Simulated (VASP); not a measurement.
Set up this calculation in VASP 6.6.1, as the native input.

```
Task                   : single point
Functional             : PBE
Potentials or basis    : VASP PAW PBE potentials, release 64 (Hg)
Cutoff                 : 520 eV
k mesh                 : 4 × 4 × 4
Occupations            : gaussian, width 0.1 eV
Spin                   : no spin polarisation
Dipole correction      : no
Further INCAR settings : ALGO = Normal; EDIFF = 1e-07; NBANDS = 58
```

The structure of Hg lies in POSCAR:

```
Hg
1.0
    6.2088175979     -4.3882395896      0.0000000000
    6.2088175979      4.3882395896      0.0000000000
   -2.5618033243      0.0000000000      5.1834044953
Hg
8
Direct
    0.8260000000      0.8260000000      0.1740000000
    0.1740000000      0.1740000000      0.8260000000
    0.2480000000      0.2480000000      0.1860000000
    0.7520000000      0.7520000000      0.8140000000
    0.7691000000      0.3029000000      0.1810000000
    0.6971000000      0.2309000000      0.8190000000
    0.2309000000      0.6971000000      0.8190000000
    0.3029000000      0.7691000000      0.1810000000
```

These files were run (other wordings do the same):

INCAR

```
PREC     = Accurate       # precision mode
ENCUT    = 520            # plane-wave cutoff, eV
EDIFF    = 1E-7           # SCF threshold, eV
ISMEAR   = 0              # smearing method
SIGMA    = 0.1            # smearing width, eV
LREAL    = F              # projectors in reciprocal space
LASPH    = T              # aspherical terms in the spheres
NELM     = 100            # most SCF steps
ALGO     = Normal         # electronic algorithm
ISIF     = 2              # what is computed and relaxed
LWAVE    = F              # write WAVECAR
LCHARG   = F              # write CHGCAR
GGA      = PE             # functional
NBANDS   = 58             # bands
```

KPOINTS

```
regular mesh
0
Gamma
  4 4 4
```

Potentials or basis: VASP PAW PBE potentials, release 64 (Hg).

The run is started by

```console
$ cat potpaw_PBE.64/Hg/POTCAR > POTCAR
$ mpirun -np 1 vasp_std > vasp.out
```

It gave:

```yaml
Pressure: 59.1 GPa
Largest_force: 45.573 eV/Å
Band_gap_on_the_k_mesh: zero (bands 48 and 49 overlap by 1.25 eV)
```

Caveat: the stress differs along the axes, from -3 to 183 GPa; spin-orbit coupling is left out, which moves the levels of the heavy elements; forces of over 1 eV/Å act on the atoms, so gaps and moduli don't describe the material at rest.

Run time: 4.3 min on 1 thread of Intel(R) Xeon(R) 6975P-C (Granite Rapids), on a shared host, peak memory 0.56 GiB.
